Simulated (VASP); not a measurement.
# Al (Fm-3m) in VASP: single point with r2SCAN

Aim: the single point of Al with r2SCAN.

Everything below comes from runs of VASP 6.6.1. Logs are shortened: lines on timing, memory, paths and dates and some standing lists are left out, and cuts for length are marked.

## Step 1: The cell of the first run

It takes space group Fm-3m (No. 225, cubic). The conventional cell has a = 3.993 Å, b = 3.993 Å, c = 3.993 Å, α = 90.00°, β = 90.00°, γ = 90.00°. Al (site symmetry m-3m) has 12 Al at 2.82 Å within 3.7 Å.

## Step 2: Single point, r2SCAN

POSCAR reads:

```
Al
1.0
    0.0000000000      1.9964966666      1.9964966666
    1.9964966666      0.0000000000      1.9964966666
    1.9964966666      1.9964966666      0.0000000000
Al
1
Direct
    0.0000000000      0.0000000000      0.0000000000
```

INCAR.step1 reads:

```
SYSTEM = Al
PREC = Accurate
ENCUT = 520
ISMEAR = 1
SIGMA = 0.4
LREAL = .False.
LASPH = .True.
NELM = 100
NBANDS = 8
GGA = PE
ALGO = Normal
EDIFF = 1E-4
LWAVE = .True.
LCHARG = .False.
```

INCAR.step2 reads:

```
SYSTEM = Al
PREC = Accurate
ENCUT = 520
EDIFF = 1E-7
ISMEAR = 1
SIGMA = 0.4
LREAL = .False.
LASPH = .True.
NELM = 100
ALGO = Normal
ISIF = 2
LWAVE = .False.
LCHARG = .False.
METAGGA = R2SCAN
LMIXTAU = .True.
NBANDS = 8
ISTART = 1
```

KPOINTS reads:

```
Automatic mesh
0
Gamma
  40 40 40
  0 0 0
```

Potentials or basis: VASP PAW PBE potentials, release 64 (Al).

Command:

```bash
> cat potpaw_PBE.64/Al/POTCAR > POTCAR
> cp INCAR.step1 INCAR
> mpirun -np 1 vasp_std > vasp.out
> cp INCAR.step2 INCAR
> mpirun -np 1 vasp_std > vasp.out
```

OUTCAR:

```text
SYSTEM = Al
   PREC = Accurate
   ENCUT = 520
   EDIFF = 1E-7
   ISMEAR = 1
   LREAL = .False.
   LASPH = .True.
   NELM = 100
   ISIF = 2
   METAGGA = R2SCAN
   ISTART = 1

 ion  position               nearest neighbor table
   1  0.000  0.000  0.000-

  LATTYP: Found a face centered cubic cell.
 ALAT       =     3.9929933332

  Lattice vectors:

 A1 = (   0.0000000000,   1.9964966666,   1.9964966666)
 A2 = (   1.9964966666,   0.0000000000,   1.9964966666)
 A3 = (   1.9964966666,   1.9964966666,   0.0000000000)

Analysis of symmetry for initial positions (statically):
=====================================================================
 Subroutine PRICEL returns:
 Original cell was already a primitive cell.

 Routine SETGRP: Setting up the symmetry group for a
 face centered cubic supercell.

 Subroutine GETGRP returns: Found 48 space group operations
 (whereof 48 operations were pure point group operations)
 out of a pool of 48 trial point group operations.

The static configuration has the point symmetry O_h .

Analysis of symmetry for dynamics (positions and initial velocities):
=====================================================================
 Subroutine PRICEL returns:
 Original cell was already a primitive cell.

 Routine SETGRP: Setting up the symmetry group for a
 face centered cubic supercell.

 Subroutine GETGRP returns: Found 48 space group operations
 (whereof 48 operations were pure point group operations)
 out of a pool of 48 trial point group operations.

The dynamic configuration has the point symmetry O_h .

 Subroutine INISYM returns: Found 48 space group operations
 (whereof 48 operations are pure point group operations),
 and found     1 'primitive' translations

----------------------------------------------------------------------------------------

                                     Primitive cell

  volume of cell :      15.9161

  direct lattice vectors                    reciprocal lattice vectors
     0.000000000  1.996496667  1.996496667    -0.250438685  0.250438685  0.250438685
     1.996496667  0.000000000  1.996496667     0.250438685 -0.250438685  0.250438685
     1.996496667  1.996496667  0.000000000     0.250438685  0.250438685 -0.250438685

  length of vectors
     2.823472663  2.823472663  2.823472663     0.433772527  0.433772527  0.433772527

  position of ions in fractional coordinates (direct lattice)
     0.000000000  0.000000000  0.000000000

  ion indices of the primitive-cell ions
   primitive index   ion index
[... 76 lines left out ...]
   NSW    =      0    number of steps for IOM
   IBRION =     -1    ionic relax: 0-MD 1-quasi-New 2-CG
   NFREE  =      0    steps in history (QN), initial steepest desc. (CG)
   ISIF   =      2    stress and relaxation
   ISYM   =      2    0-nonsym 1-usesym 2-fastsym
   POTIM  = 0.5000    time-step for ionic-motion
   TEBEG  =    0.0;   TEEND  =   0.0 temperature during run
   PSTRESS=    0.0 pullay stress
   NELECT =       3.0000    total number of electrons
   NUPDOWN=      -1.0000    fix difference up-down
   EMIN   =  10.00;   EMAX   =-10.00  energy-range for DOS
   EFERMI =   0.00;   METHOD = LEGACY
   ISMEAR =     1;   SIGMA  =   0.40  broadening in eV -4-tet -1-fermi 0-gaus
   EFERMI_NEDOS =   21; number of points for ismear=-14 and -15
   IALGO  =     38    algorithm
   IMIX   =      4    mixing-type and parameters
     AMIX     =   0.40;   BMIX     =  1.00
     AMIX_MAG =   1.60;   BMIX_MAG =  1.00
  volume/ion in A,a.u.               =      15.92       107.41
  Fermi-wavevector in a.u.,A,eV,Ry     =   0.938649  1.773790 11.987581  0.881062
  Thomas-Fermi vector in A             =   2.065882
   LORBIT       =      0    0 simple, 1 ext, 2 COOP (PROOUT), +10 PAW based schemes
   METAGGA = R2SCAN    functional components
   LHFCALC =     F    Hartree Fock is set to
   AEXX    =    0.0000 exact exchange contribution
   IVDW    =     0    specifies the selected vdW correction
   LEPSILON=     F    determine dielectric tensor
   LRPA    =     F    only Hartree local field effects (RPA)
 non-spin polarized calculation
 Methfessel and Paxton  Order N= 1 SIGMA  =   0.40
  energy-cutoff  :      520.00
  volume of cell :       15.92
 maximum number of plane-waves:       444
 NGX is ok and might be reduce to    24

 number of electron       3.0000000 magnetization

 Free energy of the ion-electron system (eV)
  ---------------------------------------------------
  ext. energy  EPLUGINS =         0.00000000
  ---------------------------------------------------
  free energy    TOTEN  =        -6.73847648 eV

  energy without entropy =       -6.73854778  energy(sigma->0) =       -6.73850025

 E-fermi :   8.4132     XC(G=0): -11.0411

 val. band max:        8.4098459242   @ k =  -0.3000   0.4750   0.1750
 cond. band min:       8.4147561275   @ k =  -0.4500   0.4250   0.0750
 fundamental gap:      0.0049102033
 Fermi energy:         8.4132001269

 k-point     1 :       0.0000    0.0000    0.0000
  band No.  band energies     occupation
      1      -3.6993      2.00000
      2      21.9252      0.00000
      3      21.9252      0.00000
      4      21.9252      0.00000
      5      24.1214      0.00000
      6      24.1214      0.00000
      7      24.1214      0.00000
      8      26.0221      0.00000
[... 243 lines left out ...]
 k-point    24 :       0.0750    0.0250    0.0000
  band No.  band energies     occupation
      1      -3.5514      2.00000
      2      19.9264      0.00000
      3      21.1508      0.00000
      4      21.7128      0.00000
      5      24.2691      0.00000
      6      24.8138      0.00000
      7      25.1225      0.00000
      8      27.5358      0.00000

 [... further k-points ...]

------------------------ aborting loop because EDIFF is reached ----------------------------------------

  FORCE on cell =-STRESS in cart. coord.  units (eV):
  Direction    XX          YY          ZZ          XY          YZ          ZX
  --------------------------------------------------------------------------------------
  -------------------------------------------------------------------------------------
  Total       -0.0324803     -0.0324803     -0.0324803      0.0000000      0.0000000      0.0000000
  in kB       -3.2696028     -3.2696028     -3.2696028      0.0000000      0.0000000      0.0000000
  external PRESSURE =      -3.2696028 kB  Pullay stress =       0.0000000 kB

 VOLUME and BASIS-vectors are now :
 -----------------------------------------------------------------------------
  energy-cutoff  :      520.00
  volume of cell :       15.92
      direct lattice vectors                 reciprocal lattice vectors
     0.000000000  1.996496667  1.996496667    -0.250438685  0.250438685  0.250438685
     1.996496667  0.000000000  1.996496667     0.250438685 -0.250438685  0.250438685
     1.996496667  1.996496667  0.000000000     0.250438685  0.250438685 -0.250438685

 POSITION                                       TOTAL-FORCE (eV/Angst)
 -----------------------------------------------------------------------------------
      0.00000      0.00000      0.00000         0.000000      0.000000      0.000000
 -----------------------------------------------------------------------------------
    total drift:                                0.000000      0.000000      0.000000

  FREE ENERGIE OF THE ION-ELECTRON SYSTEM (eV)
  ---------------------------------------------------
  free  energy   TOTEN  =        -6.7384764847 eV

  energy  without entropy=       -6.7385477843  energy(sigma->0) =       -6.73850025
```

It took 11 min on 1 thread of Intel Xeon Platinum 8259CL at 2.50GHz (Skylake/Cascade Lake), shared host; peak memory 0.29 GiB.

What came out:

- Free energy: -6.7385 eV
- Pressure: -0.3 GPa
- Band gap on the k mesh: zero (an odd number of electrons rules out a gap without spin polarisation)

Caveat: the PAW data sets were made with another functional, which shifts forces and pressure a little.
